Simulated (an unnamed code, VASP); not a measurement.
**One calculation of Sn3Se, two programs**

The input INCAR:

```
SYSTEM = Sn3Se
PREC     = Accurate       ! precision mode
ENCUT    = 520            ! plane-wave cutoff, eV
EDIFF    = 1E-6           ! SCF threshold, eV
ISMEAR   = 0              ! smearing method
SIGMA    = 0.15           ! smearing width, eV
LREAL    = .False.        ! projectors in reciprocal space
LASPH    = .True.         ! aspherical terms in the spheres
NELM     = 80             ! most SCF steps
ALGO     = Normal         ! electronic algorithm
ISIF     = 2              ! what is computed and relaxed
LWAVE    = .False.        ! write WAVECAR
LCHARG   = .False.        ! write CHGCAR
GGA      = PS             ! functional
NBANDS   = 32             ! bands
```

KPOINTS

```
regular mesh
0
Gamma
  12 12 12
  0 0 0
```

POSCAR

```
Sn3Se
1.0
    0.0000000000      3.6581854746      3.6581854746
    3.6581854746      0.0000000000      3.6581854746
    3.6581854746      3.6581854746      0.0000000000
Sn Se
3 1
Direct
    0.2500000000      0.2500000000      0.2500000000
    0.7500000000      0.7500000000      0.7500000000
    0.5000000000      0.5000000000      0.5000000000
    0.0615059027     -0.0615059027     -0.0615059027
```

Input for the unnamed code:

```yaml
crystal:
  lattice:
    - [0.0, 3.6581854746, 3.6581854746]
    - [3.6581854746, 0.0, 3.6581854746]
    - [3.6581854746, 3.6581854746, 0.0]
  atoms:
    - { symbol: Sn, position: [0.25, 0.25, 0.25] }
    - { symbol: Sn, position: [0.75, 0.75, 0.75] }
    - { symbol: Sn, position: [0.5, 0.5, 0.5] }
    - { symbol: Se, position: [0.0615059027, -0.0615059027, -0.0615059027] }
basis:
  ecutwfc: 420
kpoints:
  mp_grid: { grid: [12, 12, 12] }
hamiltonian:
  xc: pbesol
scf:
  occupations: { method: gaussian, width: 0.15 }
output:
  forces: true
  stress: true
  eigenvalues: true
```

Alike in both runs: task single point; functional PBEsol; k mesh 12 × 12 × 12; occupations gaussian, width 0.15 eV; no spin polarisation.

|  | VASP | unnamed code |
| --- | --- | --- |
| version | VASP 6.6.1 | unnamed code |
| potentials or method | VASP PAW PBE potentials, release 64 (Sn_d, Se) | scalar-relativistic, plane waves, PAW |
| plane-wave cutoff (eV) | 520 | 420 |
| valence electrons in the cell | 48 | 58 |

The unnamed code gave:

```
gap on the k mesh at the Fermi level (eV)                     : none
pressure (GPa)                                                : 1.9
traceless stress, the component that is largest in VASP (GPa) : -0.64
rms of the force components (eV/Å)                            : 0.227
```

Estimate VASP's values.

gap on the k mesh at the Fermi level (eV): none; pressure (GPa): 1.9; traceless stress, the component that is largest in VASP (GPa): -0.65; rms of the force components (eV/Å): 0.229.

VASP's potentials were made for PBE, not for PBEsol. Atom by atom the forces differ by 0.003 eV/Å (rms over components). A gap of «none» marks a metal or a gap that the smearing closes. VASP's potentials hold 48 valence electrons a cell and the unnamed code's 58, so a difference there can come from the potentials and not from the codes.

Cost of the runs:

|  | unnamed code | VASP |
| --- | --- | --- |
| wall time | 25 s | not given |
| run on | 1 thread | 1 core |
| processor | Intel Xeon 6975P-C (Granite Rapids) | Intel Xeon 6975P-C (Granite Rapids) |
| launch command | `dft run input.yaml --threads 1 --pin off --max-ram 2560MiB --backend cpu --events-out ev --progress --plain --runs-dir out` | `mpirun -np 1 vasp_std > vasp.out` |

Each time is that of a single run on a shared host, so it is rough. A time includes anything else that the run computed. The unnamed code was a development build. These times show the scale of the cost.
